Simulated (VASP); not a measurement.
# GaSb (F-43m) in VASP: single point with PBE+D3(BJ)

Aim: the single point of GaSb with PBE+D3(BJ).

Everything below comes from runs of VASP 6.6.1. Logs are shortened: lines on timing, memory, paths and dates and some standing lists are left out, and cuts for length are marked.

## (1) The cell of the first run

The structure is cubic, space group F-43m (No. 216). Conventional cell: a = 6.130 Å, b = 6.130 Å, c = 6.130 Å, α = 90.00°, β = 90.00°, γ = 90.00°. Within 3.5 Å of Ga (site symmetry -43m) lie 4 Sb at 2.65 Å. Sb (site symmetry -43m) has 4 Ga at 2.65 Å within 3.5 Å.

## (2) Single point, PBE+D3(BJ)

Input file POSCAR:

```
GaSb
1.0
    0.0000000000      3.0648644818      3.0648644818
    3.0648644818      0.0000000000      3.0648644818
    3.0648644818      3.0648644818      0.0000000000
Ga Sb
1 1
Direct
    0.0000000000      0.0000000000      0.0000000000
    0.2500000000      0.2500000000      0.2500000000
```

Input file INCAR.step1:

```
SYSTEM = GaSb
PREC = Accurate
ENCUT = 400
EDIFF = 1E-6
ISMEAR = 0
SIGMA = 0.1
LREAL = .False.
LASPH = .True.
NELM = 120
ALGO = Normal
ISIF = 2
LWAVE = .False.
LCHARG = .True.
GGA = PE
IVDW = 12
NBANDS = 16
GGA_COMPAT = .False.
NEDOS = 2001
LORBIT = 11
```

Input file KPOINTS.step1:

```
regular mesh
0
Gamma
  12 12 12
  0 0 0
```

Input file INCAR.step2:

```
SYSTEM = GaSb
PREC = Accurate
ENCUT = 400
EDIFF = 1E-6
ISMEAR = -5
SIGMA = 0.1
LREAL = .False.
LASPH = .True.
NELM = 120
ALGO = Normal
ISIF = 2
LWAVE = .False.
LCHARG = .False.
GGA = PE
IVDW = 12
LORBIT = 11
NBANDS = 16
NEDOS = 1001
ICHARG = 11
GGA_COMPAT = .False.
```

Input file KPOINTS.step2:

```
regular mesh
0
Gamma
  18 18 18
  0 0 0
```

Potentials or basis: VASP PAW PBE potentials, release 64 (Ga_d, Sb).

On the command line:

```console
> cat potpaw_PBE.64/Ga_d/POTCAR potpaw_PBE.64/Sb/POTCAR > POTCAR
> cp INCAR.step1 INCAR
> cp KPOINTS.step1 KPOINTS
> mpirun -np 1 vasp_std > vasp.out
> cp INCAR.step2 INCAR
> cp KPOINTS.step2 KPOINTS
> mpirun -np 1 vasp_std > vasp.out
```

OUTCAR:

```text
SYSTEM = GaSb
   PREC = Accurate
   ENCUT = 400
   EDIFF = 1E-6
   ISMEAR = -5
   LREAL = .False.
   LASPH = .True.
   NELM = 120
   ISIF = 2
   GGA = PE
   IVDW = 12
   LORBIT = 11
   ICHARG = 11
 IVDW          = 12

 ion  position               nearest neighbor table
   1  0.000  0.000  0.000-   2 2.65   2 2.65   2 2.65   2 2.65
   2  0.250  0.250  0.250-   1 2.65   1 2.65   1 2.65   1 2.65

  LATTYP: Found a face centered cubic cell.
 ALAT       =     6.1297289636

  Lattice vectors:

 A1 = (   0.0000000000,   3.0648644818,   3.0648644818)
 A2 = (   3.0648644818,   0.0000000000,   3.0648644818)
 A3 = (   3.0648644818,   3.0648644818,   0.0000000000)

Analysis of symmetry for initial positions (statically):
=====================================================================
 Subroutine PRICEL returns:
 Original cell was already a primitive cell.

 Routine SETGRP: Setting up the symmetry group for a
 face centered cubic supercell.

 Subroutine GETGRP returns: Found 24 space group operations
 (whereof 24 operations were pure point group operations)
 out of a pool of 48 trial point group operations.

The static configuration has the point symmetry T_d .

Analysis of symmetry for dynamics (positions and initial velocities):
=====================================================================
 Subroutine PRICEL returns:
 Original cell was already a primitive cell.

 Routine SETGRP: Setting up the symmetry group for a
 face centered cubic supercell.

 Subroutine GETGRP returns: Found 24 space group operations
 (whereof 24 operations were pure point group operations)
 out of a pool of 48 trial point group operations.

The dynamic configuration has the point symmetry T_d .

 Subroutine INISYM returns: Found 24 space group operations
 (whereof 24 operations are pure point group operations),
 and found     1 'primitive' translations

----------------------------------------------------------------------------------------

                                     Primitive cell

  volume of cell :      57.5790

  direct lattice vectors                    reciprocal lattice vectors
     0.000000000  3.064864482  3.064864482    -0.163139350  0.163139350  0.163139350
     3.064864482  0.000000000  3.064864482     0.163139350 -0.163139350  0.163139350
     3.064864482  3.064864482  0.000000000     0.163139350  0.163139350 -0.163139350

  length of vectors
     4.334372917  4.334372917  4.334372917     0.282565643  0.282565643  0.282565643

  position of ions in fractional coordinates (direct lattice)
     0.000000000  0.000000000  0.000000000
     0.250000000  0.250000000  0.250000000

  ion indices of the primitive-cell ions
   primitive index   ion index
                 1           1
                 2           2

----------------------------------------------------------------------------------------

 KPOINTS: regular mesh

Automatic generation of k-mesh.
 Grid dimensions read from file:
 generate k-points for:   18   18   18

 Generating k-lattice:

  Cartesian coordinates                     Fractional coordinates (reciprocal lattice)
    -0.009063297  0.009063297  0.009063297     0.055555556  0.000000000  0.000000000
     0.009063297 -0.009063297  0.009063297     0.000000000  0.055555556  0.000000000
     0.009063297  0.009063297 -0.009063297     0.000000000  0.000000000  0.055555556

  Length of vectors
     0.015698091  0.015698091  0.015698091

  Shift w.r.t. Gamma in fractional coordinates (k-lattice)
     0.000000000  0.000000000  0.000000000

 TETIRR: Found    806 inequivalent tetrahedra from    34992

 Subroutine IBZKPT returns following result:
 ===========================================

 Found    195 irreducible k-points:

 Following reciprocal coordinates:
            Coordinates               Weight
  0.000000  0.000000  0.000000      1.000000
  0.055556  0.000000  0.000000      8.000000
  0.111111  0.000000  0.000000      8.000000
  0.166667  0.000000  0.000000      8.000000
  0.222222  0.000000  0.000000      8.000000
  0.277778  0.000000  0.000000      8.000000
[... 16 lines left out ...]
 -0.277778  0.055556  0.000000     24.000000
 -0.222222  0.055556  0.000000     24.000000
 [... further k-points ...]
   k-points           NKPTS =    195   k-points in BZ     NKDIM =    195   number of bands    NBANDS=     16
   number of dos      NEDOS =   1001   number of ions     NIONS =      2
   total plane-waves  NPLWV =  21952
   dimension x,y,z NGX =    28 NGY =   28 NGZ =   28
   dimension x,y,z NGXF=    56 NGYF=   56 NGZF=   56
   ions per type =               1   1
   NGX,Y,Z   is equivalent  to a cutoff of  10.74, 10.74, 10.74 a.u.
   NGXF,Y,Z  is equivalent  to a cutoff of  21.48, 21.48, 21.48 a.u.
 SYSTEM =  GaSb
   PREC   = accura    normal or accurate (medium, high low for compatibility)
   ISTART =      0    job   : 0-new  1-cont  2-samecut
   ICHARG =     11    charge: 1-file 2-atom 10-const
   ISPIN  =      1    spin polarized calculation?
   LNONCOLLINEAR =      F non collinear calculations
   LSORBIT =      F    spin-orbit coupling
   LASPH  =      T    aspherical Exc in radial PAW
   ENCUT  =  400.0 eV  29.40 Ry    5.42 a.u.   7.07  7.07  7.07*2*pi/ulx,y,z
   NELM   =    120;   NELMIN=  2; NELMDL=  0     # of ELM steps
   EDIFF  = 0.1E-05   stopping-criterion for ELM
   LREAL  =      F    real-space projection
   EDIFFG = 0.1E-04   stopping-criterion for IOM
   NSW    =      0    number of steps for IOM
   IBRION =     -1    ionic relax: 0-MD 1-quasi-New 2-CG
   NFREE  =      0    steps in history (QN), initial steepest desc. (CG)
   ISIF   =      2    stress and relaxation
   ISYM   =      2    0-nonsym 1-usesym 2-fastsym
   POTIM  = 0.5000    time-step for ionic-motion
   TEBEG  =    0.0;   TEEND  =   0.0 temperature during run
   PSTRESS=    0.0 pullay stress
   NELECT =      18.0000    total number of electrons
   NUPDOWN=      -1.0000    fix difference up-down
   EMIN   =  10.00;   EMAX   =-10.00  energy-range for DOS
   EFERMI =   0.00;   METHOD = LEGACY
   ISMEAR =    -5;   SIGMA  =   0.10  broadening in eV -4-tet -1-fermi 0-gaus
   EFERMI_NEDOS =   21; number of points for ismear=-14 and -15
   IALGO  =     38    algorithm
   IMIX   =      4    mixing-type and parameters
     AMIX     =   0.40;   BMIX     =  1.00
     AMIX_MAG =   1.60;   BMIX_MAG =  1.00
  volume/ion in A,a.u.               =      28.79       194.28
  Fermi-wavevector in a.u.,A,eV,Ry     =   1.111078  2.099632 16.796303  1.234493
  Thomas-Fermi vector in A             =   2.247637
   LORBIT       =     11    0 simple, 1 ext, 2 COOP (PROOUT), +10 PAW based schemes
   GGA     = PE    functional components
   LHFCALC =     F    Hartree Fock is set to
   AEXX    =    0.0000 exact exchange contribution
   IVDW    =    12    specifies the selected vdW correction
   LEPSILON=     F    determine dielectric tensor
   LRPA    =     F    only Hartree local field effects (RPA)
 non-spin polarized calculation
 Fermi weights with tetrahedron method with Bloechl corrections
  energy-cutoff  :      400.00
  volume of cell :       57.58
 maximum number of plane-waves:      1063

 number of electron      18.0000014 magnetization

 Free energy of the ion-electron system (eV)
  ---------------------------------------------------
  ext. energy  EPLUGINS =         0.00000000
  ---------------------------------------------------
  free energy    TOTEN  =        -7.35617872 eV

  energy without entropy =       -7.35617872  energy(sigma->0) =       -7.35617872

 E-fermi :   4.8117     XC(G=0):  -9.0645

 val. band max:        4.8106787318   @ k =   0.0000   0.0000   0.0000
 cond. band min:       4.8106791985   @ k =   0.0000   0.0000   0.0000
 fundamental gap:      0.0000004667
 Fermi energy:         4.8116792033

 k-point     1 :       0.0000    0.0000    0.0000
  band No.  band energies     occupation
      1     -10.2098      2.00000
      2     -10.2098      2.00000
      3     -10.2098      2.00000
      4     -10.1601      2.00000
      5     -10.1601      2.00000
      6      -6.6266      2.00000
[... 8 lines left out ...]
     15      13.3920      0.00000
     16      13.3921      0.00000

 k-point     2 :       0.0556    0.0000    0.0000
  band No.  band energies     occupation
      1     -10.2105      2.00000
      2     -10.2094      2.00000
      3     -10.2094      2.00000
      4     -10.1601      2.00000
      5     -10.1601      2.00000
      6      -6.5950      2.00000
[... 8 lines left out ...]
     15      13.0967      0.00000
     16      13.0967      0.00000

 k-point     3 :       0.1111    0.0000    0.0000
  band No.  band energies     occupation
      1     -10.2129      2.00000
      2     -10.2083      2.00000
      3     -10.2083      2.00000
      4     -10.1603      2.00000
      5     -10.1603      2.00000
      6      -6.5008      2.00000
[... 8 lines left out ...]
     15      12.6891      0.00000
     16      12.6891      0.00000

 k-point     4 :       0.1667    0.0000    0.0000
  band No.  band energies     occupation
      1     -10.2166      2.00000
      2     -10.2067      2.00000
      3     -10.2067      2.00000
      4     -10.1604      2.00000
      5     -10.1604      2.00000
      6      -6.3468      2.00000
[... 8 lines left out ...]
     15      12.4120      0.00000
     16      12.4120      0.00000
[... 324 lines left out ...]
 k-point    22 :      -0.3333    0.0556    0.0000
  band No.  band energies     occupation
      1     -10.2319      2.00000
      2     -10.2009      2.00000
      3     -10.2003      2.00000
      4     -10.1610      2.00000
      5     -10.1601      2.00000
      6      -5.4806      2.00000
[... 8 lines left out ...]
     15      12.6615      0.00000
     16      13.7938      0.00000

 k-point    23 :      -0.2778    0.0556    0.0000
  band No.  band energies     occupation
      1     -10.2279      2.00000
      2     -10.2026      2.00000
      3     -10.2017      2.00000
      4     -10.1613      2.00000
      5     -10.1602      2.00000
      6      -5.7655      2.00000
[... 8 lines left out ...]
     15      12.2086      0.00000
     16      13.2530      0.00000

 k-point    24 :      -0.2222    0.0556    0.0000
  band No.  band energies     occupation
      1     -10.2234      2.00000
      2     -10.2044      2.00000
      3     -10.2034      2.00000
      4     -10.1612      2.00000
      5     -10.1602      2.00000
      6      -6.0309      2.00000
[... 8 lines left out ...]
     15      12.1131      0.00000
     16      12.9137      0.00000

 [... further k-points ...]

------------------------ aborting loop because EDIFF is reached ----------------------------------------

 Edisp (eV)   -0.66079

 E8    (eV) :    -0.3099

  FORCE on cell =-STRESS in cart. coord.  units (eV):
  Direction    XX          YY          ZZ          XY          YZ          ZX
  --------------------------------------------------------------------------------------
  -------------------------------------------------------------------------------------
  Total      -0.06880    -0.06880    -0.06880     0.00000     0.00000     0.00000
  in kB      -1.91430    -1.91430    -1.91430     0.00000     0.00000     0.00000
  external pressure =       -1.91 kB  Pullay stress =        0.00 kB

 VOLUME and BASIS-vectors are now :
 -----------------------------------------------------------------------------
  energy-cutoff  :      400.00
  volume of cell :       57.58
      direct lattice vectors                 reciprocal lattice vectors
     0.000000000  3.064864482  3.064864482    -0.163139350  0.163139350  0.163139350
     3.064864482  0.000000000  3.064864482     0.163139350 -0.163139350  0.163139350
     3.064864482  3.064864482  0.000000000     0.163139350  0.163139350 -0.163139350

 POSITION                                       TOTAL-FORCE (eV/Angst)
 -----------------------------------------------------------------------------------
      0.00000      0.00000      0.00000         0.000000      0.000000      0.000000
      1.53243      1.53243      1.53243        -0.000000     -0.000000     -0.000000
 -----------------------------------------------------------------------------------
    total drift:                                0.000001      0.000001      0.000001

  FREE ENERGIE OF THE ION-ELECTRON SYSTEM (eV)
  ---------------------------------------------------
  free  energy   TOTEN  =        -8.0169670033 eV

  energy  without entropy=       -8.0169670033  energy(sigma->0) =       -8.01696700

 total charge

# of ion       s       p       d       tot
------------------------------------------
    1        0.910   0.761   9.962  11.632
    2        1.130   1.337   0.027   2.494
--------------------------------------------------
tot          2.040   2.097   9.989  14.126
```

Wall time 70 s (1 thread of Intel Xeon (Emerald Rapids), shared host); peak memory 0.25 GiB.

Results:

```yaml
Valence_electrons_inside_the_program's_atomic_spheres: Ga 11.63; Sb 2.49
Dispersion_energy_per_atom: -0.330 eV
```

Levels at points of the mesh, in eV from the Fermi level:
```csv
k point,band 6,band 7,band 8,band 9,band 10,band 11,band 12,band 13
"(0.00, 0.00, 0.00)",-11.44,-0.01,0.00,0.00,0.00,2.78,2.78,2.78
"(0.50, 0.00, 0.00)",-9.83,-6.34,-1.15,-1.15,0.39,3.75,3.75,6.47
"(0.50, 0.50, 0.00)",-9.01,-6.79,-2.55,-2.55,0.91,1.26,8.64,8.64
```

Caveat: spin-orbit coupling is left out, which moves the levels of the heavy elements.
